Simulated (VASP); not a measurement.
WC: single point with PBEsol

WC:

```xyz
2
Lattice="2.9741 0.0000 0.0000 -1.4871 2.5757 0.0000 0.0000 0.0000 2.7091" Properties=species:S:1:pos:R:3 pbc="T T T"
W     0.0000    0.0000    0.0000
C     1.4871    0.8586    1.3545
```

* Program: VASP 6.6.1
* Task: single point
* Functional: PBEsol
* Potentials or basis: VASP PAW PBE potentials, release 64 (W_sv, C)
* Cutoff: 600 eV
* k mesh: 12 × 12 × 11
* Occupations: fermi-dirac, width 0.1 eV
* Spin: no spin polarisation
* Dipole correction: no
* Further INCAR settings: ALGO = Normal; EDIFF = 1e-06; NBANDS = 16

* Pressure: 2.2 GPa
* Band gap on the k mesh: zero (bands 9 and 10 overlap by 1.37 eV)

Stress tensor (GPa, compression positive):
```
-14.63   0.00   0.00
  0.00 -14.63   0.00
  0.00   0.00  35.83
```

Levels at points of the mesh, in eV from the Fermi level:
```tsv
k point	band 5	band 6	band 7	band 8	band 9	band 10	band 11	band 12	band 13	band 14
(0.00, 0.00, 0.00)	-14.53	-4.38	-3.88	-3.88	0.78	3.38	3.38	5.73	5.88	5.88
(0.50, 0.00, 0.00)	-11.38	-7.22	-3.71	-2.84	-0.95	2.63	4.04	4.06	7.19	10.33
```

Run time: 23 s on 1 thread of Intel Xeon 8481C, with other jobs on the host, peak memory 0.17 GiB.

Caveat: the stress differs along the axes, from -15 to 36 GPa; the PAW data sets were made with another functional, which shifts forces and pressure a little; spin-orbit coupling is left out, which moves the levels of the heavy elements.
